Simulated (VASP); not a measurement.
# Pt12CO in VASP: single point with PBE

Aim: the single point of Pt12CO with PBE.

Everything below comes from runs of VASP 6.6.1. Logs are shortened: lines on timing, memory, paths and dates and some standing lists are left out, and cuts for length are marked.

**1. The cell of the first run**

The cell holds a slab with vacuum, 14 atoms: a = 5.549 Å, b = 5.549 Å, c = 20.531 Å, α = 90.00°, β = 90.00°, γ = 60.00°.

**2. Single point, PBE**

INCAR reads:

```
SYSTEM = Pt12CO
ALGO = Normal
DIPOL = 0.5 0.5 0.538
EDIFF = 1E-6
ENCUT = 520
GGA = PE
GGA_COMPAT = .FALSE.
IDIPOL = 3
ISIF = 2
ISMEAR = 0
LASPH = .TRUE.
LCHARG = .FALSE.
LDIPOL = .TRUE.
LREAL = .FALSE.
LWAVE = .FALSE.
NBANDS = 78
NELM = 120
NELMDL = -8
PREC = Accurate
SIGMA = 0.1
```

KPOINTS reads:

```
k-points
0
G
  4 4 1
  0 0 0
```

POSCAR reads:

```
Pt12CO
1.0
    5.5493740188      0.0000000000      0.0000000000
    2.7746870094      4.8058988753      0.0000000000
    0.0000000000      0.0000000000     20.5310449126
Pt C O
12 1 1
Direct
    0.1666666667      0.1666666667      0.3896538162
    0.6666666667      0.1666666667      0.3896538162
    0.1666666667      0.6666666667      0.3896538162
    0.6666666667      0.6666666667      0.3896538162
   -0.1659523382      0.3319046765      0.5043637758
    0.3333333333      0.3333333333      0.5025067177
   -0.1659523382      0.8340476618      0.5043637758
    0.3319046765      0.8340476618      0.5043637758
    0.0000000000      0.0000000000      0.6261332071
    0.5000172192     -0.0000344383      0.6152564690
   -0.0000344383      0.5000172192      0.6152564690
    0.5000172192      0.5000172192      0.6152564690
    0.0000000000      0.0000000000      0.7155688374
    0.0000000000      0.0000000000      0.7716110443
```

Potentials or basis: VASP PAW PBE potentials, release 64 (Pt, C, O).

Command:

```console
> cat potpaw_PBE.64/Pt/POTCAR potpaw_PBE.64/C/POTCAR potpaw_PBE.64/O/POTCAR > POTCAR
> mpirun -np 1 vasp_std > vasp.out
```

OUTCAR:

```text
SYSTEM = Pt12CO
   EDIFF = 1E-6
   ENCUT = 520
   GGA = PE
   ISIF = 2
   ISMEAR = 0
   LASPH = .TRUE.
   LREAL = .FALSE.
   NELM = 120
   NELMDL = -8
   PREC = Accurate

 ion  position               nearest neighbor table
   1  0.167  0.167  0.390-   3 2.77   3 2.77   4 2.77   4 2.77   2 2.77   2 2.77   6 2.82   8 2.85
                             5 2.85
   2  0.667  0.167  0.390-   4 2.77   3 2.77   4 2.77   3 2.77   1 2.77   1 2.77   6 2.82   7 2.85
                             5 2.85
   3  0.167  0.667  0.390-   1 2.77   1 2.77   2 2.77   2 2.77   4 2.77   4 2.77   6 2.82   8 2.85
                             7 2.85
   4  0.667  0.667  0.390-   2 2.77   1 2.77   2 2.77   1 2.77   3 2.77   3 2.77   5 2.85   7 2.85
                             8 2.85
   5  0.834  0.332  0.504-   7 2.76   8 2.76   6 2.77   6 2.77  11 2.79  12 2.79   8 2.79   7 2.79
                             2 2.85   1 2.85   4 2.85   9 2.97
   6  0.333  0.333  0.503-   8 2.77   5 2.77   7 2.77   7 2.77   8 2.77   5 2.77  10 2.82  11 2.82
                            12 2.82   1 2.82   3 2.82   2 2.82
   7  0.834  0.834  0.504-   5 2.76   8 2.76   6 2.77   6 2.77  11 2.79  10 2.79   5 2.79   8 2.79
                             2 2.85   3 2.85   4 2.85   9 2.97
   8  0.332  0.834  0.504-   5 2.76   7 2.76   6 2.77   6 2.77  12 2.79  10 2.79   5 2.79   7 2.79
                             1 2.85   3 2.85   4 2.85   9 2.97
   9  0.000  0.000  0.626-  13 1.84  11 2.78  10 2.78  12 2.78  12 2.78  11 2.78  10 2.78   7 2.97
                             5 2.97   8 2.97
  10  0.500  1.000  0.615-  11 2.77  12 2.77  12 2.77  11 2.77   9 2.78   9 2.78   8 2.79   7 2.79
                             6 2.82
  11  1.000  0.500  0.615-  10 2.77  12 2.77  10 2.77  12 2.77   9 2.78   9 2.78   7 2.79   5 2.79
                             6 2.82
  12  0.500  0.500  0.615-  10 2.77  11 2.77  10 2.77  11 2.77   9 2.78   9 2.78   8 2.79   5 2.79
                             6 2.82
  13  0.000  0.000  0.716-  14 1.15   9 1.84
  14  0.000  0.000  0.772-  13 1.15

  LATTYP: Found a hexagonal cell.
 ALAT       =     5.5493740187
 C/A-ratio  =     3.6997046592

  Lattice vectors:

 A1 = (  -2.7746870094,  -4.8058988753,   0.0000000000)
 A2 = (   5.5493740188,   0.0000000000,   0.0000000000)
 A3 = (   0.0000000000,   0.0000000000,  20.5310449126)

Analysis of symmetry for initial positions (statically):
=====================================================================
 Subroutine PRICEL returns:
 Original cell was already a primitive cell.

 Routine SETGRP: Setting up the symmetry group for a
 hexagonal supercell.

 Subroutine GETGRP returns: Found  6 space group operations
 (whereof  6 operations were pure point group operations)
 out of a pool of 24 trial point group operations.

The static configuration has the point symmetry C_3v.

Analysis of symmetry for dynamics (positions and initial velocities):
=====================================================================
 Subroutine PRICEL returns:
 Original cell was already a primitive cell.

 Routine SETGRP: Setting up the symmetry group for a
 hexagonal supercell.

 Subroutine GETGRP returns: Found  6 space group operations
 (whereof  6 operations were pure point group operations)
 out of a pool of 24 trial point group operations.

The dynamic configuration has the point symmetry C_3v.

 Subroutine INISYM returns: Found  6 space group operations
 (whereof  6 operations are pure point group operations),
 and found     1 'primitive' translations

----------------------------------------------------------------------------------------

                                     Primitive cell

  volume of cell :     547.5574

  direct lattice vectors                    reciprocal lattice vectors
     5.549374019  0.000000000  0.000000000     0.180200505 -0.104038810  0.000000000
     2.774687009  4.805898875  0.000000000     0.000000000  0.208077620  0.000000000
     0.000000000  0.000000000 20.531044913     0.000000000  0.000000000  0.048706727

  length of vectors
     5.549374019  5.549374019 20.531044913     0.208077620  0.208077620  0.048706727

  position of ions in fractional coordinates (direct lattice)
     0.166666667  0.166666667  0.389653816
     0.666666667  0.166666667  0.389653816
     0.166666667  0.666666667  0.389653816
     0.666666667  0.666666667  0.389653816
     0.834047662  0.331904677  0.504363776
     0.333333333  0.333333333  0.502506718
[... 48 lines left out ...]
 ===========================================

 Found      4 irreducible k-points:

 Following reciprocal coordinates:
            Coordinates               Weight
  0.000000  0.000000  0.000000      1.000000
  0.250000 -0.000000  0.000000      6.000000
  0.500000 -0.000000  0.000000      3.000000
  0.500000  0.250000  0.000000      6.000000
   k-points           NKPTS =      4   k-points in BZ     NKDIM =      4   number of bands    NBANDS=     78
   number of dos      NEDOS =    301   number of ions     NIONS =     14
   total plane-waves  NPLWV = 282240
   dimension x,y,z NGX =    42 NGY =   42 NGZ =  160
   dimension x,y,z NGXF=    84 NGYF=   84 NGZF=  320
   ions per type =              12   1   1
   NGX,Y,Z   is equivalent  to a cutoff of  12.58, 12.58, 12.96 a.u.
   NGXF,Y,Z  is equivalent  to a cutoff of  25.16, 25.16, 25.91 a.u.
 SYSTEM =  Pt12CO
   PREC   = accura    normal or accurate (medium, high low for compatibility)
   ISTART =      0    job   : 0-new  1-cont  2-samecut
   ICHARG =      2    charge: 1-file 2-atom 10-const
   ISPIN  =      1    spin polarized calculation?
   LNONCOLLINEAR =      F non collinear calculations
   LSORBIT =      F    spin-orbit coupling
   LASPH  =      T    aspherical Exc in radial PAW
   ENCUT  =  520.0 eV  38.22 Ry    6.18 a.u.  10.32 10.32 38.17*2*pi/ulx,y,z
   NELM   =    120;   NELMIN=  2; NELMDL= -8     # of ELM steps
   EDIFF  = 0.1E-05   stopping-criterion for ELM
   LREAL  =      F    real-space projection
   EDIFFG = 0.1E-04   stopping-criterion for IOM
   NSW    =      0    number of steps for IOM
   IBRION =     -1    ionic relax: 0-MD 1-quasi-New 2-CG
   NFREE  =      0    steps in history (QN), initial steepest desc. (CG)
   ISIF   =      2    stress and relaxation
   ISYM   =      2    0-nonsym 1-usesym 2-fastsym
   POTIM  = 0.5000    time-step for ionic-motion
   TEBEG  =    0.0;   TEEND  =   0.0 temperature during run
   PSTRESS=    0.0 pullay stress
   NELECT =     130.0000    total number of electrons
   NUPDOWN=      -1.0000    fix difference up-down
   EMIN   =  10.00;   EMAX   =-10.00  energy-range for DOS
   EFERMI =   0.00;   METHOD = LEGACY
   ISMEAR =     0;   SIGMA  =   0.10  broadening in eV -4-tet -1-fermi 0-gaus
   EFERMI_NEDOS =   21; number of points for ismear=-14 and -15
   IALGO  =     38    algorithm
   IMIX   =      4    mixing-type and parameters
     AMIX     =   0.40;   BMIX     =  1.00
     AMIX_MAG =   1.60;   BMIX_MAG =  1.00
  volume/ion in A,a.u.               =      39.11       263.94
  Fermi-wavevector in a.u.,A,eV,Ry     =   1.013708  1.915630 13.981390  1.027603
  Thomas-Fermi vector in A             =   2.146892
   LORBIT       =      0    0 simple, 1 ext, 2 COOP (PROOUT), +10 PAW based schemes
   GGA     = PE    functional components
   LHFCALC =     F    Hartree Fock is set to
   AEXX    =    0.0000 exact exchange contribution
   IVDW    =     0    specifies the selected vdW correction
   LEPSILON=     F    determine dielectric tensor
   LRPA    =     F    only Hartree local field effects (RPA)
 non-spin polarized calculation
 Gauss-broadening in eV      SIGMA  =   0.10
  energy-cutoff  :      520.00
  volume of cell :      547.56
 maximum number of plane-waves:     14764
 NGX is ok and might be reduce to    42

 dipolmoment           0.000000      0.000000      0.723111 electrons x Angstroem

 number of electron     130.0000008 magnetization

 dipolmoment           0.000000      0.000000     -0.036262 electrons x Angstroem

 Free energy of the ion-electron system (eV)
  ---------------------------------------------------
  ext. energy  EPLUGINS =         0.00000000
  ---------------------------------------------------
  free energy    TOTEN  =       -84.53370275 eV

  energy without entropy =      -84.42291198  energy(sigma->0) =      -84.47830736

 E-fermi :   0.2812     XC(G=0):  -5.8149

 val. band max:        0.2311410585   @ k =   0.2500  -0.0000   0.0000
 cond. band min:       0.3065626674   @ k =   0.5000  -0.0000   0.0000
 fundamental gap:      0.0754216089
 Fermi energy:         0.2812468437

 k-point     1 :       0.0000    0.0000    0.0000
  band No.  band energies     occupation
      1     -23.8115      2.00000
      2     -10.1156      2.00000
      3      -8.6340      2.00000
      4      -7.4659      2.00000
      5      -7.0902      2.00000
      6      -6.7189      2.00000
[... 309 lines left out ...]
     76       3.7109      0.00000
     77       4.7573      0.00000
 [bands above 77 left out]

------------------------ aborting loop because EDIFF is reached ----------------------------------------

 vacuum level on the upper side and lower side of the slab       (xc-potential included)        -0.283        -0.026

  FORCE on cell =-STRESS in cart. coord.  units (eV):
  Direction    XX          YY          ZZ          XY          YZ          ZX
  --------------------------------------------------------------------------------------
  -------------------------------------------------------------------------------------
  Total       -9.4584868     -9.4584868      0.3899478      0.0000000      0.0000000      0.0000000
  in kB      -27.6759519    -27.6759519      1.1410046      0.0000000      0.0000000      0.0000000
  external PRESSURE =     -18.0702997 kB  Pullay stress =       0.0000000 kB

 VOLUME and BASIS-vectors are now :
 -----------------------------------------------------------------------------
  energy-cutoff  :      520.00
  volume of cell :      547.56
      direct lattice vectors                 reciprocal lattice vectors
     5.549374019  0.000000000  0.000000000     0.180200505 -0.104038810  0.000000000
     2.774687009  4.805898875  0.000000000     0.000000000  0.208077620  0.000000000
     0.000000000  0.000000000 20.531044913     0.000000000  0.000000000  0.048706727

 POSITION                                       TOTAL-FORCE (eV/Angst)
 -----------------------------------------------------------------------------------
      1.38734      0.80098      8.00000        -0.094937     -0.054812      0.102337
      4.16203      0.80098      8.00000         0.094937     -0.054812      0.102337
      2.77469      3.20393      8.00000        -0.000000      0.109624      0.102337
      5.54937      3.20393      8.00000        -0.000000     -0.000000     -0.196914
      5.54937      1.59510     10.35512        -0.000000     -0.003001     -0.004718
      2.77469      1.60197     10.31699        -0.000000     -0.000000     -0.001517
      6.94266      4.00835     10.35512         0.002599      0.001500     -0.004718
      4.15608      4.00835     10.35512        -0.002599      0.001500     -0.004718
      0.00000      0.00000     12.85517        -0.000000     -0.000000     -0.092236
      5.54937      4.80573     12.63186        -0.000000     -0.003033     -0.024255
      6.93657      2.40303     12.63186        -0.002627      0.001516     -0.024255
      4.16217      2.40303     12.63186         0.002627      0.001516     -0.024255
      0.00000      0.00000     14.69138        -0.000000     -0.000000     -0.756469
      0.00000      0.00000     15.84198        -0.000000     -0.000000      0.827045
 -----------------------------------------------------------------------------------
    total drift:                               -0.000001     -0.000000      0.000554

  FREE ENERGIE OF THE ION-ELECTRON SYSTEM (eV)
  ---------------------------------------------------
  free  energy   TOTEN  =       -84.5337027541 eV

  energy  without entropy=      -84.4229119759  energy(sigma->0) =      -84.47830736

 vacuum level on the upper side and lower side of the slab         5.608         5.875
```

Run time: 7.5 min. Hardware: 1 thread of Intel Xeon Platinum 8375C at 2.90GHz (Ice Lake), shared host; peak memory 0.63 GiB.

What came out:

| Item | Value |
| --- | --- |
| Free energy | -84.5337 eV |
| Largest force | 0.827 eV/Å |
| Band gap on the k mesh | zero (bands 65 and 66 overlap by 0.63 eV) |

Forces on the atoms (eV/Å):
```
Pt  -0.095 -0.055  0.102
Pt   0.095 -0.055  0.102
Pt   0.000  0.110  0.102
Pt   0.000  0.000 -0.197
Pt   0.000 -0.003 -0.005
Pt   0.000  0.000 -0.002
Pt   0.003  0.002 -0.005
Pt  -0.003  0.002 -0.005
Pt   0.000  0.000 -0.092
Pt   0.000 -0.003 -0.024
Pt  -0.003  0.002 -0.024
Pt   0.003  0.002 -0.024
C    0.000  0.000 -0.756
O    0.000  0.000  0.827
```

Caveat: spin-orbit coupling is left out, which moves the levels of the heavy elements.

The gap in the log of VASP goes by the Fermi energy; the results here count the filled bands.